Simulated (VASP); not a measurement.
Input of a VASP 6.6.1 run:

File INCAR:

```
ALGO = Normal ; EDIFF = 1E-6
ENCUT = 520 ; GGA = PS
GGA_COMPAT = F ; ISIF = 2
ISMEAR = -1 ; ISPIN = 2
ISYM = 0 ; LASPH = T
LCHARG = F ; LMAXMIX = 4
LORBIT = 11 ; LREAL = Auto
LWAVE = F ; MAGMOM = 0 0 0 0 0 0 0 0 0.143 0 0 0 0 0 0 0 0.143 0.143 0 0 0 0 0 0 0.143 0 0 0 0.143 0 0 0 0.143 0 0.143 0 0 0 0 0
NBANDS = 191 ; NELECT = 323.0
NELM = 200 ; NUPDOWN = 1.0
PREC = Accurate ; SIGMA = 0.05
```

File KPOINTS:

```
Automatic mesh
0
Gamma
  1 1 1
  0.25 0.25 0.25
```

File POSCAR:

```
Sr8Ti7MoO24
1.0
    7.7828210000      0.0000000000      0.0000000000
    0.0000000000      7.7828210000      0.0000000000
    0.0000000000      0.0000000000      7.7828210000
Sr Mo Ti O
8 1 7 24
Direct
    0.9992180000      0.9993830000      0.9977230000
    0.9989140000      0.9992720000      0.5003710000
    0.9996390000      0.5012410000      0.9981820000
    0.9991700000      0.5010110000      0.4997660000
    0.5013520000      0.9997980000      0.9979130000
    0.5011790000      0.9992030000      0.5000200000
    0.5013510000      0.5012960000      0.9980610000
    0.5014200000      0.5015400000      0.4997440000
    0.2500260000      0.2505080000      0.2489130000
    0.2499510000      0.2503730000      0.7488330000
    0.2504110000      0.7504190000      0.2487080000
    0.2500060000      0.7504010000      0.7487100000
    0.7501070000      0.2503520000      0.2493530000
    0.7499620000      0.2502170000      0.7493250000
    0.7504910000      0.7502860000      0.2487910000
    0.7498660000      0.7502600000      0.7488740000
    0.2524750000      0.2493370000      0.9965260000
    0.2475640000      0.2515540000      0.5014140000
    0.2493980000      0.7523300000      0.9981740000
    0.2514600000      0.7484720000      0.4999070000
    0.7484180000      0.2522640000      0.9978960000
    0.7518830000      0.2487820000      0.4995720000
    0.7513770000      0.7487970000      0.9978980000
    0.7490910000      0.7521170000      0.4997440000
    0.9982250000      0.2518670000      0.2476840000
    0.9992900000      0.2494360000      0.7508800000
    0.9994950000      0.7494990000      0.2500500000
    0.9995290000      0.7518100000      0.7478850000
    0.5019640000      0.2494930000      0.2499210000
    0.5013570000      0.2517720000      0.7469770000
    0.5008500000      0.7513590000      0.2478020000
    0.5013110000      0.7495560000      0.7499360000
    0.2494020000      0.9985460000      0.2514320000
    0.2514860000      0.9994150000      0.7474090000
    0.2505010000      0.5023860000      0.2466430000
    0.2493720000      0.5015580000      0.7509410000
    0.7507970000      0.9998460000      0.2469520000
    0.7495100000      0.9995950000      0.7502190000
    0.7489990000      0.5011590000      0.2503780000
    0.7516940000      0.5014600000      0.7468080000
```

Potentials or basis: VASP PAW PBE potentials, release 64 (Sr_sv, Mo_sv, Ti_sv, O).

Run with:

```console
$ cat potpaw_PBE.64/Sr_sv/POTCAR potpaw_PBE.64/Mo_sv/POTCAR potpaw_PBE.64/Ti_sv/POTCAR potpaw_PBE.64/O/POTCAR > POTCAR
$ mpirun -np 1 vasp_std > vasp.out
```

Q: What does it give for the largest force?

A: 0.192 eV/Å.

Forces in eV/Å, atoms in the order of the input:
```
Sr  -0.023 -0.029 -0.025
Sr  -0.017 -0.026  0.017
Sr  -0.037  0.035 -0.050
Sr  -0.029  0.041  0.043
Sr   0.017 -0.040 -0.025
Sr   0.021 -0.023  0.020
Sr   0.018  0.032 -0.041
Sr   0.019  0.023  0.038
Mo   0.013 -0.023  0.007
Ti   0.020  0.010  0.027
Ti  -0.011  0.012  0.032
Ti  -0.002 -0.015  0.040
Ti  -0.004 -0.009 -0.019
Ti   0.021  0.024 -0.017
Ti  -0.032  0.013  0.020
Ti   0.037 -0.020  0.015
O   -0.027 -0.044  0.167
O    0.031  0.047 -0.184
O   -0.013  0.019  0.033
O    0.008 -0.013 -0.064
O    0.001  0.006  0.054
O    0.003 -0.009 -0.024
O    0.007 -0.003  0.050
O   -0.005  0.013 -0.067
O    0.057 -0.019 -0.044
O    0.058 -0.007  0.008
O    0.008  0.007  0.001
O    0.018  0.005 -0.010
O   -0.072  0.009  0.046
O   -0.080 -0.005 -0.018
O    0.006 -0.003 -0.008
O   -0.039 -0.004  0.003
O   -0.016  0.083 -0.034
O    0.010  0.082 -0.013
O    0.032 -0.078  0.022
O   -0.008 -0.081 -0.013
O    0.023 -0.005 -0.011
O   -0.012  0.041  0.015
O    0.002 -0.004  0.010
O   -0.006 -0.043 -0.004
```

Caveat: the k points lie up to 0.40 Å⁻¹ apart; the cell carries a net charge on a neutralising background, which shifts energy and pressure; the PAW data sets were made with another functional, which shifts forces and pressure a little; the total moment is fixed, so each spin has its own Fermi level and the state may be an excited one.

Cost: the PBEsol single point behind this (40 atoms in its input) took 1.7 h on one MPI rank of Intel Xeon 8259CL. The host was shared, so the time is rough.
